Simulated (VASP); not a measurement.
Bi, 2 atoms in the cell. The cell holds a slab with vacuum, 2 atoms: a = 4.282 Å, b = 4.282 Å, c = 28.000 Å, α = 90.00°, β = 90.00°, γ = 120.00°. 

| Property | Result |
| --- | --- |
| Program | VASP 6.6.1 |
| Task | single point |
| Functional | PBE |
| Dispersion | D3(BJ) |
| Potentials or basis | VASP PAW PBE potentials, release 64 (Bi_d) |
| Cutoff | 400 eV |
| k mesh | 6 × 6 × 1 |
| Occupations | gaussian, width 0.1 eV |
| Spin | no spin polarisation |
| Dipole correction | yes |
| Further INCAR settings | ALGO = Normal; EDIFF = 1e-06; NBANDS = 22; NELMDL = -8 |

Potentials or basis: VASP PAW PBE potentials, release 64 (Bi_d).

Run with:

```sh
$ cat potpaw_PBE.64/Bi_d/POTCAR > POTCAR
$ mpirun -np 1 vasp_std > vasp.out
```

Hardware: 1 thread of AMD EPYC (Zen 3), with other jobs on the host.

Problem. How long does it take, and how much memory?

Solution. Wall time 78 s on 1 thread of AMD EPYC (Zen 3), on a shared host, peak memory 0.35 GiB. Counts: scf iterations 22, k points 7.
